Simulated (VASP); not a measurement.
# HfZr4C3 (Pm-3m) in VASP: single point with PBE

Aim: the single point of HfZr4C3 with PBE.

All numbers are computed with VASP 6.6.1; they aren't measurements. Logs are shortened: lines on timing, memory, paths and dates and some standing lists are left out, and cuts for length are marked.

## (1) The cell of the first run

It takes space group Pm-3m (No. 221, cubic). Conventional cell: a = 4.936 Å, b = 4.936 Å, c = 4.936 Å, α = 90.00°, β = 90.00°, γ = 90.00°. Within 3.3 Å of Zr (site symmetry 4/mmm) lie 2 Zr at 2.47 Å and 4 C at 2.47 Å. Zr (site symmetry m-3m) has 6 Zr at 2.47 Å within 3.3 Å. Hf (site symmetry m-3m) has 6 C at 2.47 Å within 3.3 Å. C (site symmetry 4/mmm) has 4 Zr at 2.47 Å and 2 Hf at 2.47 Å within 3.3 Å.

The cell was generated, and may not be a known phase.

## (2) Single point, PBE

Contents of INCAR:

```
PREC = Accurate ; ENCUT = 600
EDIFF = 1E-6 ; ISMEAR = 0
SIGMA = 0.2 ; LREAL = False
LASPH = True ; NELM = 120
ALGO = Normal ; ISIF = 2
LWAVE = False ; LCHARG = False
GGA = PE ; NBANDS = 45
GGA_COMPAT = False
```

Contents of KPOINTS:

```
Automatic mesh
0
Gamma
  3 3 3
```

Contents of POSCAR:

```
HfZr4C3
1.0
    4.9358742952      0.0000000000      0.0000000000
    0.0000000000      4.9358742952      0.0000000000
    0.0000000000      0.0000000000      4.9358742952
Zr Hf C
4 1 3
Direct
    0.5000000000      0.0000000000      0.0000000000
    0.0000000000      0.5000000000      0.0000000000
    0.0000000000      0.0000000000      0.5000000000
    0.0000000000      0.0000000000      0.0000000000
    0.5000000000      0.5000000000      0.5000000000
    0.0000000000      0.5000000000      0.5000000000
    0.5000000000      0.0000000000      0.5000000000
    0.5000000000      0.5000000000      0.0000000000
```

Potentials or basis: VASP PAW PBE potentials, release 64 (Zr_sv, Hf_pv, C).

The run is started by

```
cat potpaw_PBE.64/Zr_sv/POTCAR potpaw_PBE.64/Hf_pv/POTCAR potpaw_PBE.64/C/POTCAR > POTCAR
mpirun -np 1 vasp_std > vasp.out
```

OUTCAR:

```text
PREC = Accurate
   ENCUT = 600
   EDIFF = 1E-6
   ISMEAR = 0
   LREAL = False
   LASPH = True
   NELM = 120
   ISIF = 2
   GGA = PE

 ion  position               nearest neighbor table
   1  0.500  0.000  0.000-   4 2.47   7 2.47   8 2.47   7 2.47   8 2.47   4 2.47   3 3.49   5 3.49
                             5 3.49   2 3.49   5 3.49   3 3.49   5 3.49   2 3.49   3 3.49   2 3.49
   2  0.000  0.500  0.000-   4 2.47   6 2.47   8 2.47   6 2.47   4 2.47   8 2.47   3 3.49   5 3.49
                             5 3.49   1 3.49   3 3.49   3 3.49   3 3.49   1 3.49   5 3.49   1 3.49
   3  0.000  0.000  0.500-   4 2.47   6 2.47   7 2.47   4 2.47   6 2.47   7 2.47   1 3.49   2 3.49
                             5 3.49   2 3.49   5 3.49   2 3.49   2 3.49   1 3.49   5 3.49   1 3.49
   4  0.000  0.000  0.000-   1 2.47   2 2.47   3 2.47   3 2.47   2 2.47   1 2.47
   5  0.500  0.500  0.500-   6 2.47   7 2.47   8 2.47   8 2.47   7 2.47   6 2.47   1 3.49   2 3.49
                             1 3.49   1 3.49   3 3.49   2 3.49   1 3.49   2 3.49   3 3.49   3 3.49
   6  0.000  0.500  0.500-   2 2.47   3 2.47   5 2.47   2 2.47   3 2.47   5 2.47
   7  0.500  0.000  0.500-   1 2.47   3 2.47   5 2.47   1 2.47   5 2.47   3 2.47
   8  0.500  0.500  0.000-   1 2.47   2 2.47   5 2.47   5 2.47   1 2.47   2 2.47

  LATTYP: Found a simple cubic cell.
 ALAT       =     4.9358742952

  Lattice vectors:

 A1 = (   4.9358742952,   0.0000000000,   0.0000000000)
 A2 = (   0.0000000000,   4.9358742952,   0.0000000000)
 A3 = (   0.0000000000,   0.0000000000,   4.9358742952)

Analysis of symmetry for initial positions (statically):
=====================================================================
 Subroutine PRICEL returns:
 Original cell was already a primitive cell.

 Routine SETGRP: Setting up the symmetry group for a
 simple cubic supercell.

 Subroutine GETGRP returns: Found 48 space group operations
 (whereof 48 operations were pure point group operations)
 out of a pool of 48 trial point group operations.

The static configuration has the point symmetry O_h .

Analysis of symmetry for dynamics (positions and initial velocities):
=====================================================================
 Subroutine PRICEL returns:
 Original cell was already a primitive cell.

 Routine SETGRP: Setting up the symmetry group for a
 simple cubic supercell.

 Subroutine GETGRP returns: Found 48 space group operations
 (whereof 48 operations were pure point group operations)
 out of a pool of 48 trial point group operations.

The dynamic configuration has the point symmetry O_h .

[... 97 lines left out ...]
   POTIM  = 0.5000    time-step for ionic-motion
   TEBEG  =    0.0;   TEEND  =   0.0 temperature during run
   PSTRESS=    0.0 pullay stress
   NELECT =      70.0000    total number of electrons
   NUPDOWN=      -1.0000    fix difference up-down
   EMIN   =  10.00;   EMAX   =-10.00  energy-range for DOS
   EFERMI =   0.00;   METHOD = LEGACY
   ISMEAR =     0;   SIGMA  =   0.20  broadening in eV -4-tet -1-fermi 0-gaus
   EFERMI_NEDOS =   21; number of points for ismear=-14 and -15
   IALGO  =     38    algorithm
   IMIX   =      4    mixing-type and parameters
     AMIX     =   0.40;   BMIX     =  1.00
     AMIX_MAG =   1.60;   BMIX_MAG =  1.00
  volume/ion in A,a.u.               =      15.03       101.44
  Fermi-wavevector in a.u.,A,eV,Ry     =   1.366921  2.583106 25.422119  1.868473
  Thomas-Fermi vector in A             =   2.493019
   LORBIT       =      0    0 simple, 1 ext, 2 COOP (PROOUT), +10 PAW based schemes
   GGA     = PE    functional components
   LHFCALC =     F    Hartree Fock is set to
   AEXX    =    0.0000 exact exchange contribution
   IVDW    =     0    specifies the selected vdW correction
   LEPSILON=     F    determine dielectric tensor
   LRPA    =     F    only Hartree local field effects (RPA)
 non-spin polarized calculation
 Gauss-broadening in eV      SIGMA  =   0.20
  energy-cutoff  :      600.00
  volume of cell :      120.25
 maximum number of plane-waves:      4028
 NGX is ok and might be reduce to    40

 number of electron      70.0000004 magnetization

 Free energy of the ion-electron system (eV)
  ---------------------------------------------------
  ext. energy  EPLUGINS =         0.00000000
  ---------------------------------------------------
  free energy    TOTEN  =       -67.54159747 eV

  energy without entropy =      -67.28484282  energy(sigma->0) =      -67.41322015

 E-fermi :   8.9041     XC(G=0): -11.8756

 val. band max:        8.9027645106   @ k =   0.3333   0.3333   0.3333
 cond. band min:       8.9576382493   @ k =   0.3333   0.0000   0.0000
 fundamental gap:      0.0548737387
 Fermi energy:         8.9041416456

 k-point     1 :       0.0000    0.0000    0.0000
  band No.  band energies     occupation
      1     -39.9751      2.00000
      2     -39.5581      2.00000
      3     -39.5581      2.00000
      4     -38.5515      2.00000
      5     -21.6724      2.00000
      6     -21.6724      2.00000
[... 181 lines left out ...]
     44      12.0810      0.00000
     45      12.6993      0.00000

------------------------ aborting loop because EDIFF is reached ----------------------------------------

  FORCE on cell =-STRESS in cart. coord.  units (eV):
  Direction    XX          YY          ZZ          XY          YZ          ZX
  --------------------------------------------------------------------------------------
  -------------------------------------------------------------------------------------
  Total       -0.1491541     -0.1491541     -0.1491541      0.0000000      0.0000000     -0.0000000
  in kB       -1.9872546     -1.9872546     -1.9872546      0.0000000      0.0000000     -0.0000000
  external PRESSURE =      -1.9872546 kB  Pullay stress =       0.0000000 kB

 VOLUME and BASIS-vectors are now :
 -----------------------------------------------------------------------------
  energy-cutoff  :      600.00
  volume of cell :      120.25
      direct lattice vectors                 reciprocal lattice vectors
     4.935874295  0.000000000  0.000000000     0.202598352  0.000000000  0.000000000
     0.000000000  4.935874295  0.000000000     0.000000000  0.202598352  0.000000000
     0.000000000  0.000000000  4.935874295     0.000000000  0.000000000  0.202598352

 POSITION                                       TOTAL-FORCE (eV/Angst)
 -----------------------------------------------------------------------------------
      2.46794      0.00000      0.00000         0.000000      0.000000      0.000000
      0.00000      2.46794      0.00000         0.000000      0.000000      0.000000
      0.00000      0.00000      2.46794         0.000000      0.000000      0.000000
      0.00000      0.00000      0.00000         0.000000      0.000000      0.000000
      2.46794      2.46794      2.46794         0.000000      0.000000      0.000000
      0.00000      2.46794      2.46794         0.000000      0.000000      0.000000
      2.46794      0.00000      2.46794         0.000000      0.000000      0.000000
      2.46794      2.46794      0.00000         0.000000      0.000000      0.000000
 -----------------------------------------------------------------------------------
    total drift:                                0.000000      0.000000     -0.000000

  FREE ENERGIE OF THE ION-ELECTRON SYSTEM (eV)
  ---------------------------------------------------
  free  energy   TOTEN  =       -67.5415974670 eV

  energy  without entropy=      -67.2848428231  energy(sigma->0) =      -67.41322015
```

It took 66 s on 1 thread of Intel Xeon (Emerald Rapids), shared host; peak memory 0.25 GiB.

What came out:

- Free energy: -67.5416 eV
- Pressure: -0.2 GPa
- Band gap on the k mesh: zero (bands 35 and 36 overlap by 0.26 eV)

Levels at points of the mesh, in eV from the Fermi level:
```
           k point  band 32  band 33  band 34  band 35  band 36  band 37  band 38  band 39
(0.00, 0.00, 0.00)    -0.28    -0.28    -0.28     0.26     0.26     0.26     0.29     0.29
```

Caveat: the k points lie up to 0.42 Å⁻¹ apart; spin-orbit coupling is left out, which moves the levels of the heavy elements.

The gap in the log of VASP goes by the Fermi energy; the results here count the filled bands.